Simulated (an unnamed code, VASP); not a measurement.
## Two plane-wave programs on Ta3TiN4

The input INCAR:

```
ALGO = Normal
EDIFF = 1E-7
EDIFFG = -0.01
ENCUT = 600
GGA = PE
GGA_COMPAT = F
IBRION = 2
ISIF = 3
ISMEAR = 0
ISPIN = 2
KPAR = 4
LASPH = T
LCHARG = F
LMAXMIX = 4
LORBIT = 11
LREAL = F
LWAVE = F
MAGMOM = 0.3 0 0 0 0 0 0 0
NELM = 200
NELMIN = 4
NSW = 100
PREC = Accurate
SIGMA = 0.1
```

The input KPOINTS:

```
k-points
0
Gamma
  12 12 4
```

Contents of POSCAR:

```
Ta3TiN4
1.0
    2.9427009000      0.0000000000      0.0000000000
   -1.4713504000      2.5484537000      0.0000000000
    0.0000000000      0.0000000000     11.3825828000
Ti Ta N
1 3 4
Direct
    0.0000000000      0.0000000000      0.5000000000
    0.0000000000      0.0000000000      0.0000000000
    0.0000000000      0.0000000000      0.2549560000
    0.0000000000      0.0000000000      0.7450440000
    0.6666667000      0.3333333000      0.8732760000
    0.6666667000      0.3333333000      0.1267240000
    0.6666667000      0.3333333000      0.3778760000
    0.6666667000      0.3333333000      0.6221240000
```

Input for the unnamed code:

```yaml
crystal:
  lattice:
    - [2.9427009, 0.0, 0.0]
    - [-1.4713504, 2.5484537, 0.0]
    - [0.0, 0.0, 11.3825828]
  atoms:
    - { symbol: Ti, position: [0.0, 0.0, 0.5], spin: 0.3 }
    - { symbol: Ta, position: [0.0, 0.0, 0.0] }
    - { symbol: Ta, position: [0.0, 0.0, 0.254956] }
    - { symbol: Ta, position: [0.0, 0.0, 0.745044] }
    - { symbol: "N", position: [0.6666667, 0.3333333, 0.873276] }
    - { symbol: "N", position: [0.6666667, 0.3333333, 0.126724] }
    - { symbol: "N", position: [0.6666667, 0.3333333, 0.377876] }
    - { symbol: "N", position: [0.6666667, 0.3333333, 0.622124] }
basis:
  ecutwfc: 420
kpoints:
  mp_grid: { grid: [12, 12, 4] }
hamiltonian:
  xc: pbe
scf:
  occupations: { method: gaussian, width: 0.1 }
output:
  forces: true
  stress: true
  eigenvalues: true
  populations: true
  write_density: true
  write_potential: true
  elf: true
  volumetric_format: npy
magnetization:
  spin_polarized: true
relax:
  adjacent_minimum: "off"
  f_tol: 0.01
  max_steps: 80
  cell: { stress_tol: 0.05 }
```

Alike in both runs: task relaxation of cell and atoms; functional PBE; k mesh 12 × 12 × 4; occupations gaussian, width 0.1 eV; collinear spin.

```csv
,VASP,unnamed code
version,VASP 6.6.1,unnamed code
potentials or method,"VASP PAW PBE potentials, release 64 (Ti_sv, Ta_pv, N)","scalar-relativistic, plane waves, PAW"
plane-wave cutoff (eV),600,420
valence electrons in the cell,65,71
```

|  | VASP | unnamed code | unnamed code less VASP |
| --- | --- | --- | --- |
| gap on the k mesh at the Fermi level, each at its own relaxed structure (eV) | none | none | - |
| net moment per atom (μB) | 0.00 | 0.00 | 0.000 |
| relaxed volume (Å³/atom) | 10.69 | 10.67 | -0.017 |
| relaxed length of the cell vector where the two differ most in proportion (Å) | 11.390 | 11.383 | -0.0070 |

A gap of «none» marks a metal or a gap that the smearing closes. VASP's potentials hold 65 valence electrons a cell and the unnamed code's 71, so a difference there can come from the potentials and not from the codes. The unnamed code's warnings: seeded moment not kept.

Neither program's run includes spin-orbit coupling.

How long it took:

- unnamed code: 28 s of wall time on 4 threads of an Arm Neoverse V2, started by `dft run input.yaml --threads 4 --pin off --max-ram 8192MiB --backend cpu --events-out ev --progress --plain --runs-dir out`.

Each run was timed once on a host shared with other jobs, which can slow it. The unnamed code's time covers its whole relaxation, of 2 steps. The unnamed code was a development build.
